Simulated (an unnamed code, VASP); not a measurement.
# Two plane-wave programs on Fe

```
Fe
1.0
     1.66537   -1.69100    0.00000
     1.66537    1.69100    0.00000
     0.00000    0.00000    3.63397
Fe
2
Cartesian
  1.6654 0.0000 1.8170
  0.0000 0.0000 0.0000
```

Change from the starting cell: volume scaled by 0.94, PAW files.

Alike in both runs: task single point; functional LDA; k mesh 13 × 13 × 9; occupations fermi-dirac, width 0.08 eV; collinear spin.

|  | VASP | unnamed code |
| --- | --- | --- |
| version | VASP 6.6.1 | unnamed code |
| potentials or method | VASP PAW LDA potentials, release 64 (Fe) | PAW with the unnamed code's default frozen-core files, scalar-relativistic |
| plane-wave cutoff (eV) | 600 | 420 |
| valence electrons in the cell | 16 | 32 |

```csv
,VASP,unnamed code,unnamed code less VASP
pressure (GPa),-12.3,-10.7,+1.56
"traceless stress, the component that is largest in VASP (GPa)",-8.96,-8.17,+0.789
net moment per atom (μB),0.00,0.00,0.000
size of the moment on the site where the two differ most (μB),1.06,1.14,+0.084
```

LDA's correlation is that of Perdew and Zunger in VASP and of Perdew and Wang (1992) in the unnamed code. Site moments also hang on the region over which each program counts them. VASP's potentials hold 16 valence electrons a cell and the unnamed code's 32, so a difference there can come from the potentials and not from the codes.

Run times:

- unnamed code: 27 s of wall time on 1 thread of an Arm Neoverse V1, started by `dft run input.yaml --threads 1 --pin off --max-ram 3072MiB --backend cpu --events-out ev --progress --plain --runs-dir out`.

Each run was timed once on a shared host, so it is rough. A run may also have computed things that aren't shown. The unnamed code was a development build. These times show the scale of the cost.
